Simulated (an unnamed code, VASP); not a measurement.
**H13C7 in VASP and in the unnamed code**

```xyz
40
Lattice="8.2524 0.0000 0.0000 0.0000 8.2524 0.0000 0.0000 0.0000 8.2524" Properties=species:S:1:pos:R:3 pbc="T T T"
C     5.0236    2.3364    5.3238
C     5.2025    3.2496    4.5572
C     1.4125    4.4482    1.1086
C     1.8288    3.8611    2.2308
C     3.9969    5.0634    7.4030
C     3.3154    5.3328    6.2912
C     7.8267    7.9305    6.9771
C     6.6185    7.9021    7.5432
C     4.3163    7.9674    3.4771
C     4.4221    7.8648    2.1567
C     6.8628    2.9529    1.8135
C     6.5086    2.8441    0.5345
C     8.0584    6.7334    3.5791
C     7.8418    6.9592    2.2875
H     5.3567    4.0593    3.8757
H     4.8590    1.5258    6.0014
H     1.5182    5.5218    0.9454
H     0.8861    3.8864    0.3286
H     2.3070    4.4264    3.0347
H     1.6805    2.7887    2.4112
H     5.0148    5.4253    7.5490
H     3.5760    4.4469    8.1960
H     3.7516    5.9220    5.4868
H     2.3107    4.9462    6.1181
H     8.6229    7.2500    7.2846
H     8.0710    8.6434    6.1898
H     6.3782    7.2350    8.3686
H     5.8336    8.5953    7.2512
H     4.3794    8.9298    3.9758
H     4.1927    7.0930    4.1117
H     4.5708    8.7448    1.5323
H     4.3798    6.9011    1.6507
H     7.4637    3.7890    2.1616
H     6.6442    2.1696    2.5460
H     6.7669    3.5937   -0.2190
H     5.9651    1.9803    0.1775
H     8.2539    7.5507    4.2684
H     8.0419    5.7266    3.9963
H     7.8662    7.9610    1.8669
H     7.6262    6.1463    1.5957
```

Alike in both runs: functional PBE; dispersion D3(BJ); k mesh 1 × 1 × 1; occupations fermi-dirac, width 0.05 eV; no spin polarisation.

The unnamed code relaxed the structure, and its values are those at the end. VASP's run is a single point on that final structure, the one shown.

|  | VASP | unnamed code |
| --- | --- | --- |
| version | VASP 6.6.1 | unnamed code |
| potentials or method | VASP PAW PBE potentials, release 64 (C, H) | scalar-relativistic, plane waves, PAW |
| plane-wave cutoff (eV) | 520 | 420 |
| valence electrons in the cell | 82 | 82 |

|  | VASP | unnamed code | unnamed code less VASP |
| --- | --- | --- | --- |
| rms of the force components (eV/Å) | 0.070 | 0.072 | +0.0018 |

Time and hardware:

- unnamed code: 12 s of wall time on 1 thread of an Arm Neoverse V1, started by `dft run input.yaml --threads 1 --pin off --max-ram 3072MiB --backend cpu --events-out ev --progress --plain --runs-dir out`.

Each time is that of a single run on a host shared with other jobs, which can slow it. The unnamed code's time covers its whole relaxation, of 3 steps. The unnamed code was a development build.
